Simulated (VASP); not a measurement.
# TiO2 (P4_2/mnm) in VASP: notebook

Runs on TiO2. Level: revPBE+D3(BJ). Tasks: single point.

Everything below comes from runs of VASP 6.6.1. Logs are shortened: lines on timing, memory, paths and dates and some standing lists are left out, and cuts for length are marked.

## 1. The cell of the first run

It takes space group P4_2/mnm (No. 136, tetragonal). The conventional cell has a = 4.592 Å, b = 4.592 Å, c = 3.007 Å, α = 90.00°, β = 90.00°, γ = 90.00°. Within 2.6 Å of Ti (site symmetry mmm) lie 6 O at 1.97 to 1.98 Å. Within 2.6 Å of O (site symmetry m2m) lie 3 Ti at 1.97 to 1.98 Å and 1 O at 2.53 Å.

## 2. Single point, revPBE+D3(BJ)

File INCAR:

```
SYSTEM = TiO2
PREC = Accurate
ENCUT = 600
EDIFF = 1E-6
ISMEAR = -1
SIGMA = 0.05
LREAL = .FALSE.
LASPH = .TRUE.
NELM = 120
ALGO = Normal
ISIF = 2
LWAVE = .FALSE.
LCHARG = .FALSE.
GGA = RE
IVDW = 12
NBANDS = 33
GGA_COMPAT = .FALSE.
```

File KPOINTS:

```
Automatic mesh
0
G
  4 4 6
  0 0 0
```

File POSCAR:

```
TiO2
1.0
    4.5922000000      0.0000000000      0.0000000000
    0.0000000000      4.5922000000      0.0000000000
    0.0000000000      0.0000000000      3.0066900000
Ti O
2 4
Direct
    0.0000000000      0.0000000000      0.0000000000
    0.5000000000      0.5000000000      0.5000000000
    0.3049600000      0.3049600000      0.0000000000
    0.1950400000      0.8049600000      0.5000000000
    0.6950400000      0.6950400000      0.0000000000
    0.8049600000      0.1950400000      0.5000000000
```

Potentials or basis: VASP PAW PBE potentials, release 64 (Ti_sv, O).

Command:

```
cat potpaw_PBE.64/Ti_sv/POTCAR potpaw_PBE.64/O/POTCAR > POTCAR
mpirun -np 1 vasp_std > vasp.out
```

OUTCAR:

```text
SYSTEM = TiO2
   PREC = Accurate
   ENCUT = 600
   EDIFF = 1E-6
   ISMEAR = -1
   LREAL = .FALSE.
   LASPH = .TRUE.
   NELM = 120
   ISIF = 2
   GGA = RE
   IVDW = 12
 IVDW          = 12

 ion  position               nearest neighbor table
   1  0.000  0.000  0.000-   4 1.97   6 1.97   4 1.97   6 1.97   5 1.98   3 1.98
   2  0.500  0.500  0.500-   3 1.97   5 1.97   3 1.97   5 1.97   4 1.98   6 1.98
   3  0.305  0.305  0.000-   2 1.97   2 1.97   1 1.98
   4  0.195  0.805  0.500-   1 1.97   1 1.97   2 1.98
   5  0.695  0.695  0.000-   2 1.97   2 1.97   1 1.98
   6  0.805  0.195  0.500-   1 1.97   1 1.97   2 1.98

  LATTYP: Found a simple tetragonal cell.
 ALAT       =     4.5922000000
 C/A-ratio  =     0.6547384696

  Lattice vectors:

 A1 = (   4.5922000000,   0.0000000000,   0.0000000000)
 A2 = (   0.0000000000,   4.5922000000,   0.0000000000)
 A3 = (   0.0000000000,   0.0000000000,   3.0066900000)

Analysis of symmetry for initial positions (statically):
=====================================================================
 Subroutine PRICEL returns:
 Original cell was already a primitive cell.

 Routine SETGRP: Setting up the symmetry group for a
 simple tetragonal supercell.

 Subroutine GETGRP returns: Found 16 space group operations
 (whereof  8 operations were pure point group operations)
 out of a pool of 16 trial point group operations.

The static configuration has the point symmetry D_2h.
 The point group associated with its full space group is D_4h.

Analysis of symmetry for dynamics (positions and initial velocities):
=====================================================================
 Subroutine PRICEL returns:
 Original cell was already a primitive cell.

 Routine SETGRP: Setting up the symmetry group for a
 simple tetragonal supercell.

 Subroutine GETGRP returns: Found 16 space group operations
 (whereof  8 operations were pure point group operations)
 out of a pool of 16 trial point group operations.

The dynamic configuration has the point symmetry D_2h.
 The point group associated with its full space group is D_4h.

 Subroutine INISYM returns: Found 16 space group operations
 (whereof  8 operations are pure point group operations),
 and found     1 'primitive' translations

----------------------------------------------------------------------------------------

                                     Primitive cell

  volume of cell :      63.4060

  direct lattice vectors                    reciprocal lattice vectors
     4.592200000  0.000000000  0.000000000     0.217760550  0.000000000  0.000000000
     0.000000000  4.592200000  0.000000000     0.000000000  0.217760550  0.000000000
     0.000000000  0.000000000  3.006690000     0.000000000  0.000000000  0.332591654

  length of vectors
     4.592200000  4.592200000  3.006690000     0.217760550  0.217760550  0.332591654

  position of ions in fractional coordinates (direct lattice)
     0.000000000  0.000000000  0.000000000
     0.500000000  0.500000000  0.500000000
     0.304960000  0.304960000  0.000000000
     0.195040000  0.804960000  0.500000000
     0.695040000  0.695040000  0.000000000
     0.804960000  0.195040000  0.500000000

  ion indices of the primitive-cell ions
   primitive index   ion index
                 1           1
                 2           2
                 3           3
                 4           4
                 5           5
                 6           6

----------------------------------------------------------------------------------------

 KPOINTS: Automatic mesh

Automatic generation of k-mesh.
 Grid dimensions read from file:
 generate k-points for:    4    4    6

 Generating k-lattice:

  Cartesian coordinates                     Fractional coordinates (reciprocal lattice)
     0.054440138  0.000000000  0.000000000     0.250000000  0.000000000  0.000000000
     0.000000000  0.054440138  0.000000000     0.000000000  0.250000000  0.000000000
     0.000000000  0.000000000  0.055431942     0.000000000  0.000000000  0.166666667

  Length of vectors
     0.054440138  0.054440138  0.055431942

  Shift w.r.t. Gamma in fractional coordinates (k-lattice)
     0.000000000  0.000000000  0.000000000

 Subroutine IBZKPT returns following result:
 ===========================================

 Found     24 irreducible k-points:

 Following reciprocal coordinates:
            Coordinates               Weight
  0.000000  0.000000  0.000000      1.000000
  0.250000  0.000000  0.000000      4.000000
  0.500000  0.000000  0.000000      2.000000
  0.250000  0.250000  0.000000      4.000000
  0.500000  0.250000  0.000000      4.000000
  0.500000  0.500000  0.000000      1.000000
[... 16 lines left out ...]
  0.500000  0.250000  0.500000      4.000000
  0.500000  0.500000  0.500000      1.000000
   k-points           NKPTS =     24   k-points in BZ     NKDIM =     24   number of bands    NBANDS=     33
   number of dos      NEDOS =    301   number of ions     NIONS =      6
   total plane-waves  NPLWV =  38400
   dimension x,y,z NGX =    40 NGY =   40 NGZ =   24
   dimension x,y,z NGXF=    80 NGYF=   80 NGZF=   48
   ions per type =               2   4
   NGX,Y,Z   is equivalent  to a cutoff of  14.48, 14.48, 13.27 a.u.
   NGXF,Y,Z  is equivalent  to a cutoff of  28.96, 28.96, 26.54 a.u.
 SYSTEM =  TiO2
   PREC   = accura    normal or accurate (medium, high low for compatibility)
   ISTART =      0    job   : 0-new  1-cont  2-samecut
   ICHARG =      2    charge: 1-file 2-atom 10-const
   ISPIN  =      1    spin polarized calculation?
   LNONCOLLINEAR =      F non collinear calculations
   LSORBIT =      F    spin-orbit coupling
   LASPH  =      T    aspherical Exc in radial PAW
   ENCUT  =  600.0 eV  44.10 Ry    6.64 a.u.   9.17  9.17  6.01*2*pi/ulx,y,z
   NELM   =    120;   NELMIN=  2; NELMDL= -5     # of ELM steps
   EDIFF  = 0.1E-05   stopping-criterion for ELM
   LREAL  =      F    real-space projection
   EDIFFG = 0.1E-04   stopping-criterion for IOM
   NSW    =      0    number of steps for IOM
   IBRION =     -1    ionic relax: 0-MD 1-quasi-New 2-CG
   NFREE  =      0    steps in history (QN), initial steepest desc. (CG)
   ISIF   =      2    stress and relaxation
   ISYM   =      2    0-nonsym 1-usesym 2-fastsym
   POTIM  = 0.5000    time-step for ionic-motion
   TEBEG  =    0.0;   TEEND  =   0.0 temperature during run
   PSTRESS=    0.0 pullay stress
   NELECT =      48.0000    total number of electrons
   NUPDOWN=      -1.0000    fix difference up-down
   EMIN   =  10.00;   EMAX   =-10.00  energy-range for DOS
   EFERMI =   0.00;   METHOD = LEGACY
   ISMEAR =    -1;   SIGMA  =   0.05  broadening in eV -4-tet -1-fermi 0-gaus
   EFERMI_NEDOS =   21; number of points for ismear=-14 and -15
   IALGO  =     38    algorithm
   IMIX   =      4    mixing-type and parameters
     AMIX     =   0.40;   BMIX     =  1.00
     AMIX_MAG =   1.60;   BMIX_MAG =  1.00
  volume/ion in A,a.u.               =      10.57        71.31
  Fermi-wavevector in a.u.,A,eV,Ry     =   1.492033  2.819534 30.288789  2.226163
  Thomas-Fermi vector in A             =   2.604613
   LORBIT       =      0    0 simple, 1 ext, 2 COOP (PROOUT), +10 PAW based schemes
   GGA     = RE    functional components
   LHFCALC =     F    Hartree Fock is set to
   AEXX    =    0.0000 exact exchange contribution
   IVDW    =    12    specifies the selected vdW correction
   LEPSILON=     F    determine dielectric tensor
   LRPA    =     F    only Hartree local field effects (RPA)
 non-spin polarized calculation
  energy-cutoff  :      600.00
  volume of cell :       63.41
 maximum number of plane-waves:      2134
 NGX is ok and might be reduce to    40

 number of electron      48.0000000 magnetization

 Free energy of the ion-electron system (eV)
  ---------------------------------------------------
  ext. energy  EPLUGINS =         0.00000000
  ---------------------------------------------------
  free energy    TOTEN  =       -51.49992774 eV

  energy without entropy =      -51.49992774  energy(sigma->0) =      -51.49992774

 E-fermi :   5.7247     XC(G=0): -11.1393

 val. band max:        4.8488785987   @ k =   0.0000   0.0000   0.0000
 cond. band min:       6.6802544113   @ k =   0.0000   0.0000   0.0000
 fundamental gap:      1.8313758126
 Fermi energy:         5.7246804379

 k-point     1 :       0.0000    0.0000    0.0000
  band No.  band energies     occupation
      1     -52.2910      2.00000
      2     -52.2750      2.00000
      3     -28.5317      2.00000
      4     -28.5317      2.00000
      5     -28.3754      2.00000
      6     -28.3754      2.00000
[... 25 lines left out ...]
     32      11.2408      0.00000
     33      11.2414      0.00000

 k-point     2 :       0.2500    0.0000    0.0000
  band No.  band energies     occupation
      1     -52.2886      2.00000
      2     -52.2773      2.00000
      3     -28.5141      2.00000
      4     -28.5126      2.00000
      5     -28.3964      2.00000
      6     -28.3949      2.00000
[... 25 lines left out ...]
     32      11.0511      0.00000
     33      11.0868      0.00000

 k-point     3 :       0.5000    0.0000    0.0000
  band No.  band energies     occupation
      1     -52.2830      2.00000
      2     -52.2830      2.00000
      3     -28.4842      2.00000
      4     -28.4842      2.00000
      5     -28.4268      2.00000
      6     -28.4268      2.00000
[... 25 lines left out ...]
     32      10.8057      0.00000
     33      10.8805      0.00000

 k-point     4 :       0.2500    0.2500    0.0000
  band No.  band energies     occupation
      1     -52.2870      2.00000
      2     -52.2789      2.00000
      3     -28.5374      2.00000
      4     -28.4846      2.00000
      5     -28.4264      2.00000
      6     -28.3720      2.00000
[... 673 lines left out ...]
     32      10.5059      0.00000
     33      10.5550      0.00000

 k-point    23 :       0.5000    0.2500    0.5000
  band No.  band energies     occupation
      1     -52.2503      2.00000
      2     -52.2503      2.00000
      3     -28.7165      2.00000
      4     -28.7165      2.00000
      5     -28.3948      2.00000
      6     -28.3948      2.00000
[... 25 lines left out ...]
     32       9.8136      0.00000
     33      11.3597      0.00000

 k-point    24 :       0.5000    0.5000    0.5000
  band No.  band energies     occupation
      1     -52.2502      2.00000
      2     -52.2502      2.00000
      3     -28.7100      2.00000
      4     -28.7100      2.00000
      5     -28.3993      2.00000
      6     -28.3993      2.00000
[... 25 lines left out ...]
     32      10.4919      0.00000
     33      10.6077      0.00000

------------------------ aborting loop because EDIFF is reached ----------------------------------------

 Edisp (eV)   -2.85552

 E8    (eV) :    -1.9001

  FORCE on cell =-STRESS in cart. coord.  units (eV):
  Direction    XX          YY          ZZ          XY          YZ          ZX
  --------------------------------------------------------------------------------------
  -------------------------------------------------------------------------------------
  Total      -0.43576    -0.43576    -2.52463     0.00000     0.00000     0.00000
  in kB     -11.01090   -11.01090   -63.79362     0.00000     0.00000     0.00000
  external pressure =      -28.61 kB  Pullay stress =        0.00 kB

 VOLUME and BASIS-vectors are now :
 -----------------------------------------------------------------------------
  energy-cutoff  :      600.00
  volume of cell :       63.41
      direct lattice vectors                 reciprocal lattice vectors
     4.592200000  0.000000000  0.000000000     0.217760550  0.000000000  0.000000000
     0.000000000  4.592200000  0.000000000     0.000000000  0.217760550  0.000000000
     0.000000000  0.000000000  3.006690000     0.000000000  0.000000000  0.332591654

 POSITION                                       TOTAL-FORCE (eV/Angst)
 -----------------------------------------------------------------------------------
      0.00000      0.00000      0.00000         0.000000      0.000000     -0.000000
      2.29610      2.29610      1.50334         0.000000      0.000000     -0.000000
      1.40044      1.40044      0.00000        -0.049965     -0.049965      0.000000
      0.89566      3.69654      1.50334         0.049965     -0.049965      0.000000
      3.19176      3.19176      0.00000         0.049965      0.049965     -0.000000
      3.69654      0.89566      1.50334        -0.049965      0.049965     -0.000000
 -----------------------------------------------------------------------------------
    total drift:                               -0.000000     -0.000000     -0.000000

  FREE ENERGIE OF THE ION-ELECTRON SYSTEM (eV)
  ---------------------------------------------------
  free  energy   TOTEN  =       -54.3554466835 eV

  energy  without entropy=      -54.3554466825  energy(sigma->0) =      -54.35544668
```

Run time: 69 s. Hardware: 1 thread of Intel Xeon 8481C, shared host; peak memory 0.22 GiB.

Results:

```yaml
Free_energy: -54.3554 eV
Pressure: -2.9 GPa
Largest_force: 0.071 eV/Å
Band_gap_on_the_k_mesh: 1.83 eV
Dispersion_energy_per_atom: -0.476 eV
```

Forces in eV/Å, atoms in the order of the input:
```
Ti   0.000  0.000  0.000
Ti   0.000  0.000  0.000
O   -0.050 -0.050  0.000
O    0.050 -0.050  0.000
O    0.050  0.050  0.000
O   -0.050  0.050  0.000
```

Levels at points of the mesh, in eV from the valence-band top:
| k point | band 21 | band 22 | band 23 | band 24 | band 25 | band 26 | band 27 | band 28 |
| --- | --- | --- | --- | --- | --- | --- | --- | --- |
| (0.00, 0.00, 0.00) | -0.77 | -0.45 | -0.45 | 0.00 | 1.83 | 2.16 | 2.29 | 2.38 |
| (0.50, 0.00, 0.00) | -1.73 | -1.73 | -0.74 | -0.74 | 2.49 | 2.49 | 2.91 | 2.91 |
| (0.50, 0.50, 0.00) | -1.39 | -1.39 | -1.04 | -1.04 | 1.88 | 1.88 | 2.40 | 2.40 |
| (0.00, 0.00, 0.50) | -2.35 | -2.35 | -1.41 | -1.41 | 2.89 | 2.89 | 2.95 | 2.95 |
| (0.50, 0.00, 0.50) | -2.01 | -2.01 | -1.03 | -1.03 | 1.87 | 1.87 | 2.98 | 2.98 |
| (0.50, 0.50, 0.50) | -1.28 | -1.28 | -0.67 | -0.67 | 2.53 | 2.53 | 2.99 | 2.99 |

Caveat: three body term missing; the stress differs along the axes, from -6 to -1 GPa; the PAW data sets were made with another functional, which shifts forces and pressure a little.

## 3. Single point, revPBE+D3(BJ)

This run uses another cell than the first one, of 10.05 Å³/atom.

File INCAR:

```
ALGO = Normal
EDIFF = 1E-6
ENCUT = 600
GGA = RE
GGA_COMPAT = False
ISIF = 2
ISMEAR = -1
IVDW = 12
LASPH = True
LCHARG = True
LELF = True
LREAL = False
LVHAR = True
LWAVE = False
NBANDS = 33
NELM = 120
PREC = Accurate
SIGMA = 0.05
```

File KPOINTS:

```
k-points
0
Gamma
  4 4 6
```

POSCAR, as its differences from that of step 2:

```diff
@@ -4,3 +4,3 @@
     0.0000000000      4.5922000000      0.0000000000
-    0.0000000000      0.0000000000      3.0066900000
+    0.0000000000      0.0000000000      2.8588200000
 Ti O
```

Potentials or basis: VASP PAW PBE potentials, release 64 (Ti_sv, O).

Command:

```
cat potpaw_PBE.64/Ti_sv/POTCAR potpaw_PBE.64/O/POTCAR > POTCAR
mpirun -np 1 vasp_std > vasp.out
```

Wall time 62 s (1 thread of Intel Xeon 8481C, shared host); peak memory 0.22 GiB.

The run converged. Its results:

| Quantity | Value |
| --- | --- |
| Free energy | -54.2229 eV |
| Pressure | 12.2 GPa |
| Largest force | 0.443 eV/Å |
| Band gap on the k mesh | 2.05 eV |
| Dispersion energy per atom | -0.502 eV |

Forces on the atoms (eV/Å):
```
Ti   0.000  0.000  0.000
Ti   0.000  0.000  0.000
O   -0.313 -0.313  0.000
O    0.313 -0.313  0.000
O    0.313  0.313  0.000
O   -0.313  0.313  0.000
```

Stress tensor (GPa, compression positive):
```
 7.91  0.00  0.00
 0.00  7.91  0.00
 0.00  0.00 20.65
```

Levels at points of the mesh, in eV from the valence-band top:
| k point | band 21 | band 22 | band 23 | band 24 | band 25 | band 26 | band 27 | band 28 |
| --- | --- | --- | --- | --- | --- | --- | --- | --- |
| (0.00, 0.00, 0.00) | -0.51 | -0.40 | -0.40 | 0.00 | 2.05 | 2.34 | 2.78 | 2.85 |
| (0.50, 0.00, 0.00) | -1.38 | -1.38 | -0.72 | -0.72 | 2.77 | 2.77 | 3.35 | 3.35 |
| (0.50, 0.50, 0.00) | -1.07 | -1.07 | -1.01 | -1.01 | 2.07 | 2.07 | 2.87 | 2.87 |
| (0.00, 0.00, 0.50) | -2.26 | -2.26 | -1.40 | -1.40 | 3.19 | 3.19 | 3.74 | 3.74 |
| (0.50, 0.00, 0.50) | -2.06 | -2.06 | -1.00 | -1.00 | 2.12 | 2.12 | 3.74 | 3.74 |
| (0.50, 0.50, 0.50) | -1.23 | -1.23 | -0.64 | -0.64 | 2.83 | 2.83 | 3.48 | 3.48 |

Caveat: three body term missing; the stress differs along the axes, from 8 to 21 GPa; the PAW data sets were made with another functional, which shifts forces and pressure a little.
